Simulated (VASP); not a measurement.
Set up this calculation in VASP 6.6.1, as the native input.

| Quantity | Value |
| --- | --- |
| Task | single point |
| Functional | PBE |
| Dispersion | D3(BJ) |
| Potentials or basis | VASP PAW PBE potentials, release 64 (Cu, O) |
| Cutoff | 520 eV |
| k mesh | 4 × 4 × 1 |
| Occupations | gaussian, width 0.1 eV |
| Spin | no spin polarisation |
| Dipole correction | yes |
| Further INCAR settings | ALGO = Normal; EDIFF = 1e-06; NBANDS = 88; NELMDL = -8 |

The structure of Cu4O lies in POSCAR:

```
Cu4O
1.0
    5.0393684366      0.0000000000      0.0000000000
   -2.5196842183      4.3642210851      0.0000000000
    0.0000000000      0.0000000000     24.3237270985
Cu O
12 3
Direct
    0.3333333333      0.1666666667      0.3288969641
    0.3333333333      0.6666666667      0.3288969641
    0.8333333333      0.1666666667      0.3288969641
    0.8333333333      0.6666666667      0.3288969641
    0.6680179657      0.3339148631      0.4156465480
    0.6662821191      0.8330515994      0.4156053474
    0.1697178072      0.3327363314      0.4143207662
    0.1696993715      0.8367815281      0.4143142024
   -0.0032373813      0.4982259338      0.4978222215
   -0.0074380826     -0.0038784433      0.4978191251
    0.5160046102      0.4952136110      0.5030801254
    0.5159709437      0.0204407714      0.5030670476
    0.3276796005      0.6636788320      0.5442777004
    0.0967501810      0.0481876642      0.5757889991
    0.4007974978      0.2002194118      0.5736316076
```

The input as run:

INCAR

```
SYSTEM = Cu4O
PREC     = Accurate       ! precision mode
ENCUT    = 520            ! plane-wave cutoff, eV
EDIFF    = 1E-6           ! SCF threshold, eV
ISMEAR   = 0              ! smearing method
SIGMA    = 0.1            ! smearing width, eV
LREAL    = .False.        ! projectors in reciprocal space
LASPH    = .True.         ! aspherical terms in the spheres
NELM     = 120            ! most SCF steps
ALGO     = Normal         ! electronic algorithm
ISIF     = 2              ! what is computed and relaxed
LWAVE    = .False.        ! write WAVECAR
LCHARG   = .True.         ! write CHGCAR
LDIPOL   = .True.       
IDIPOL   = 3            
DIPOL    = 0.5 0.5 0.445
GGA      = PE             ! functional
IVDW     = 12             ! dispersion correction
LELF     = .True.         ! ELF
LVHAR    = .True.       
LVACPOTAV= .True.       
NBANDS   = 88             ! bands
GGA_COMPAT= .False.      
NELMDL   = -8
```

KPOINTS

```
Automatic mesh
0
Gamma
  4 4 1
  0 0 0
```

Potentials or basis: VASP PAW PBE potentials, release 64 (Cu, O).

Run with:

```bash
$ cat potpaw_PBE.64/Cu/POTCAR potpaw_PBE.64/O/POTCAR > POTCAR
$ mpirun -np 1 vasp_std > vasp.out
```

Results of the run:

```yaml
Largest_force: 0.381 eV/Å
Band_gap_on_the_k_mesh: zero (bands 75 and 76 overlap by 0.13 eV)
Dispersion_energy_per_atom: -0.346 eV
```

Wall time 44 min on 1 thread of Oxide Virtual Turin-like Processor (shared host), peak memory 0.8 GiB.
